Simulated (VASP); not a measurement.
# Si4N (Pm-3m) in VASP: single point with PBE

Aim: the single point of Si4N with PBE.

All numbers are computed with VASP 6.6.1; they aren't measurements. Logs are shortened: lines on timing, memory, paths and dates and some standing lists are left out, and cuts for length are marked.

**1. The cell of the first run**

It takes space group Pm-3m (No. 221, cubic). The conventional cell has a = 4.067 Å, b = 4.067 Å, c = 4.067 Å, α = 90.00°, β = 90.00°, γ = 90.00°. Si (site symmetry m-3m) has 12 Si at 2.88 Å and 8 N at 3.52 Å within 3.8 Å. Within 2.7 Å of Si (site symmetry 4/mmm) lie 2 N at 2.03 Å. Within 2.7 Å of N (site symmetry m-3m) lie 6 Si at 2.03 Å.

The cell was generated, and may not be a known phase.

**2. Single point, PBE**

Input file INCAR:

```
SYSTEM = Si4N
PREC = Accurate
ENCUT = 600
EDIFF = 1E-6
ISMEAR = 0
SIGMA = 0.2
LREAL = .False.
LASPH = .True.
NELM = 120
ALGO = Normal
ISIF = 2
LWAVE = .False.
LCHARG = .False.
GGA = PE
NBANDS = 18
GGA_COMPAT = .False.
```

Input file KPOINTS:

```
Automatic mesh
0
Gamma
  4 4 4
  0 0 0
```

Input file POSCAR:

```
Si4N
1.0
    4.0665225683      0.0000000000      0.0000000000
    0.0000000000      4.0665225683      0.0000000000
    0.0000000000      0.0000000000      4.0665225683
Si N
4 1
Direct
    0.0000000000      0.0000000000      0.0000000000
    0.5000000000      0.5000000000      0.0000000000
    0.5000000000      0.0000000000      0.5000000000
    0.0000000000      0.5000000000      0.5000000000
    0.5000000000      0.5000000000      0.5000000000
```

Potentials or basis: VASP PAW PBE potentials, release 64 (Si, N).

On the command line:

```sh
cat potpaw_PBE.64/Si/POTCAR potpaw_PBE.64/N/POTCAR > POTCAR
mpirun -np 1 vasp_std > vasp.out
```

OUTCAR:

```text
SYSTEM = Si4N
   PREC = Accurate
   ENCUT = 600
   EDIFF = 1E-6
   ISMEAR = 0
   LREAL = .False.
   LASPH = .True.
   NELM = 120
   ISIF = 2
   GGA = PE

 ion  position               nearest neighbor table
   1  0.000  0.000  0.000-   2 2.88   3 2.88   4 2.88   3 2.88   4 2.88   2 2.88   4 2.88   4 2.88
                             2 2.88   3 2.88   3 2.88   2 2.88
   2  0.500  0.500  0.000-   5 2.03   5 2.03   4 2.88   1 2.88   3 2.88   4 2.88   3 2.88   1 2.88
                             3 2.88   3 2.88   1 2.88   4 2.88   4 2.88   1 2.88
   3  0.500  0.000  0.500-   5 2.03   5 2.03   4 2.88   1 2.88   1 2.88   2 2.88   2 2.88   4 2.88
                             2 2.88   2 2.88   1 2.88   4 2.88   1 2.88   4 2.88
   4  0.000  0.500  0.500-   5 2.03   5 2.03   3 2.88   1 2.88   1 2.88   2 2.88   1 2.88   3 2.88
                             1 2.88   2 2.88   3 2.88   2 2.88   2 2.88   3 2.88
   5  0.500  0.500  0.500-   2 2.03   3 2.03   4 2.03   2 2.03   3 2.03   4 2.03

  LATTYP: Found a simple cubic cell.
 ALAT       =     4.0665225683

  Lattice vectors:

 A1 = (   4.0665225683,   0.0000000000,   0.0000000000)
 A2 = (   0.0000000000,   4.0665225683,   0.0000000000)
 A3 = (   0.0000000000,   0.0000000000,   4.0665225683)

Analysis of symmetry for initial positions (statically):
=====================================================================
 Subroutine PRICEL returns:
 Original cell was already a primitive cell.

 Routine SETGRP: Setting up the symmetry group for a
 simple cubic supercell.

 Subroutine GETGRP returns: Found 48 space group operations
 (whereof 48 operations were pure point group operations)
 out of a pool of 48 trial point group operations.

The static configuration has the point symmetry O_h .

Analysis of symmetry for dynamics (positions and initial velocities):
=====================================================================
 Subroutine PRICEL returns:
 Original cell was already a primitive cell.

 Routine SETGRP: Setting up the symmetry group for a
 simple cubic supercell.

 Subroutine GETGRP returns: Found 48 space group operations
 (whereof 48 operations were pure point group operations)
 out of a pool of 48 trial point group operations.

The dynamic configuration has the point symmetry O_h .

 Subroutine INISYM returns: Found 48 space group operations
 (whereof 48 operations are pure point group operations),
 and found     1 'primitive' translations
[... 85 lines left out ...]
   NELM   =    120;   NELMIN=  2; NELMDL= -5     # of ELM steps
   EDIFF  = 0.1E-05   stopping-criterion for ELM
   LREAL  =      F    real-space projection
   EDIFFG = 0.1E-04   stopping-criterion for IOM
   NSW    =      0    number of steps for IOM
   IBRION =     -1    ionic relax: 0-MD 1-quasi-New 2-CG
   NFREE  =      0    steps in history (QN), initial steepest desc. (CG)
   ISIF   =      2    stress and relaxation
   ISYM   =      2    0-nonsym 1-usesym 2-fastsym
   POTIM  = 0.5000    time-step for ionic-motion
   TEBEG  =    0.0;   TEEND  =   0.0 temperature during run
   PSTRESS=    0.0 pullay stress
   NELECT =      21.0000    total number of electrons
   NUPDOWN=      -1.0000    fix difference up-down
   EMIN   =  10.00;   EMAX   =-10.00  energy-range for DOS
   EFERMI =   0.00;   METHOD = LEGACY
   ISMEAR =     0;   SIGMA  =   0.20  broadening in eV -4-tet -1-fermi 0-gaus
   EFERMI_NEDOS =   21; number of points for ismear=-14 and -15
   IALGO  =     38    algorithm
   IMIX   =      4    mixing-type and parameters
     AMIX     =   0.40;   BMIX     =  1.00
     AMIX_MAG =   1.60;   BMIX_MAG =  1.00
  volume/ion in A,a.u.               =      13.45        90.76
  Fermi-wavevector in a.u.,A,eV,Ry     =   1.110686  2.098893 16.784474  1.233624
  Thomas-Fermi vector in A             =   2.247241
   LORBIT       =      0    0 simple, 1 ext, 2 COOP (PROOUT), +10 PAW based schemes
   GGA     = PE    functional components
   LHFCALC =     F    Hartree Fock is set to
   AEXX    =    0.0000 exact exchange contribution
   IVDW    =     0    specifies the selected vdW correction
   LEPSILON=     F    determine dielectric tensor
   LRPA    =     F    only Hartree local field effects (RPA)
 non-spin polarized calculation
 Gauss-broadening in eV      SIGMA  =   0.20
  energy-cutoff  :      600.00
  volume of cell :       67.25
 maximum number of plane-waves:      2272
   NGX = 17   NGY = 17   NGZ = 17

 number of electron      21.0000003 magnetization

 Free energy of the ion-electron system (eV)
  ---------------------------------------------------
  ext. energy  EPLUGINS =         0.00000000
  ---------------------------------------------------
  free energy    TOTEN  =       -26.43705679 eV

  energy without entropy =      -26.35250293  energy(sigma->0) =      -26.39477986

 E-fermi :   9.2656     XC(G=0): -11.1314

 val. band max:        9.1351809747   @ k =   0.5000   0.5000   0.2500
 cond. band min:       9.3297931983   @ k =   0.5000   0.2500   0.0000
 fundamental gap:      0.1946122237
 Fermi energy:         9.2656065816

 k-point     1 :       0.0000    0.0000    0.0000
  band No.  band energies     occupation
      1      -8.7434      2.00000
      2      -0.9450      2.00000
      3       1.3783      2.00000
      4       1.3783      2.00000
      5       1.3783      2.00000
      6       4.3997      2.00000
[... 187 lines left out ...]
      5       2.1975      2.00000
      6       3.1545      2.00000
[... 10 lines left out ...]
     17      16.3739      0.00000
     18      16.4283      0.00000

------------------------ aborting loop because EDIFF is reached ----------------------------------------

  FORCE on cell =-STRESS in cart. coord.  units (eV):
  Direction    XX          YY          ZZ          XY          YZ          ZX
  --------------------------------------------------------------------------------------
  -------------------------------------------------------------------------------------
  Total        0.0477277      0.0477277      0.0477277      0.0000000      0.0000000      0.0000000
  in kB        1.1371335      1.1371335      1.1371335      0.0000000      0.0000000      0.0000000
  external PRESSURE =       1.1371335 kB  Pullay stress =       0.0000000 kB

 VOLUME and BASIS-vectors are now :
 -----------------------------------------------------------------------------
  energy-cutoff  :      600.00
  volume of cell :       67.25
      direct lattice vectors                 reciprocal lattice vectors
     4.066522568  0.000000000  0.000000000     0.245910353  0.000000000  0.000000000
     0.000000000  4.066522568  0.000000000     0.000000000  0.245910353  0.000000000
     0.000000000  0.000000000  4.066522568     0.000000000  0.000000000  0.245910353

 POSITION                                       TOTAL-FORCE (eV/Angst)
 -----------------------------------------------------------------------------------
      0.00000      0.00000      0.00000         0.000000      0.000000      0.000000
      2.03326      2.03326      0.00000         0.000000      0.000000      0.000000
      2.03326      0.00000      2.03326         0.000000      0.000000      0.000000
      0.00000      2.03326      2.03326         0.000000      0.000000      0.000000
      2.03326      2.03326      2.03326         0.000000      0.000000      0.000000
 -----------------------------------------------------------------------------------
    total drift:                                0.000000     -0.000000     -0.000000

  FREE ENERGIE OF THE ION-ELECTRON SYSTEM (eV)
  ---------------------------------------------------
  free  energy   TOTEN  =       -26.4370567875 eV

  energy  without entropy=      -26.3525029312  energy(sigma->0) =      -26.39477986
```

stdout:

```text
POSCAR found type information on POSCAR SiN
 POSCAR found :  2 types and       5 ions
 scaLAPACK will be used
 LDA part: xc-table for (Slater+PW92), standard interpolation
 POSCAR, INCAR and KPOINTS ok, starting setup
 FFT: planning ... GRIDC
 FFT: planning ... GRID_SOFT
 FFT: planning ... GRID
 WAVECAR not read
 entering main loop
```

Wall time 6.5 s (1 thread of Intel Xeon 8481C, shared host); peak memory 0.17 GiB.

What came out:

| Quantity | Value |
| --- | --- |
| Free energy | -26.4371 eV |
| Pressure | 0.1 GPa |
| Band gap on the k mesh | zero (an odd number of electrons rules out a gap without spin polarisation) |

Caveat: the k points lie up to 0.39 Å⁻¹ apart, too coarse for converged energies and pressures of a metal; an odd number of electrons without spin polarisation forces a metal; a magnetic or distorted state may lie lower.

The gap in the log of VASP goes by the Fermi energy; the results here count the filled bands.